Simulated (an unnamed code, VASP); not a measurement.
Two plane-wave programs on AlP

```
CELL_PARAMETERS angstrom
0.00000 2.74566 2.74566
2.74566 0.00000 2.74566
2.74566 2.74566 0.00000
ATOMIC_POSITIONS crystal
Al 0.00000 0.00000 0.00000
P 0.25000 0.25000 0.25000
```

Change from the starting cell: volume scaled by 1.04, ions relaxed.

Alike in both runs: task relaxation of the atoms; functional PBE; k mesh 14 × 14 × 14; occupations fermi-dirac, width 0.02 eV; no spin polarisation.

|  | VASP | unnamed code |
| --- | --- | --- |
| version | VASP 6.6.1 | unnamed code |
| potentials or method | VASP PAW PBE potentials, release 64 (Al, P) | plane-wave PAW, scalar-relativistic |
| plane-wave cutoff (eV) | 450 | 420 |
| valence electrons in the cell | 8 | 8 |

The unnamed code gave:

```
gap on the k mesh at the Fermi level, each at its own relaxed structure (eV) : 1.62
```

Q: What did VASP give for the same quantities?

A: gap on the k mesh at the Fermi level, each at its own relaxed structure (eV): 1.61.

The unnamed code's warnings: stress scf threshold loose.

Noted on VASP's run: the relaxation stopped at its first step, so nothing moved.

How long it took:

|  | VASP | unnamed code |
| --- | --- | --- |
| wall time | not given | 21 s |
| run on | 1 core | 1 thread |
| processor | virtual AMD Turin | Intel Xeon at 2.5 GHz (Skylake/Cascade Lake) |
| launch command | `mpirun -np 1 vasp_std > vasp.out` | `dft run input.yaml --threads 1 --pin off --max-ram 3072MiB --backend cpu --events-out ev --progress --plain --runs-dir out` |

Each run was timed once on a shared host, so it is rough. The unnamed code's time covers its whole relaxation. The unnamed code was a development build.
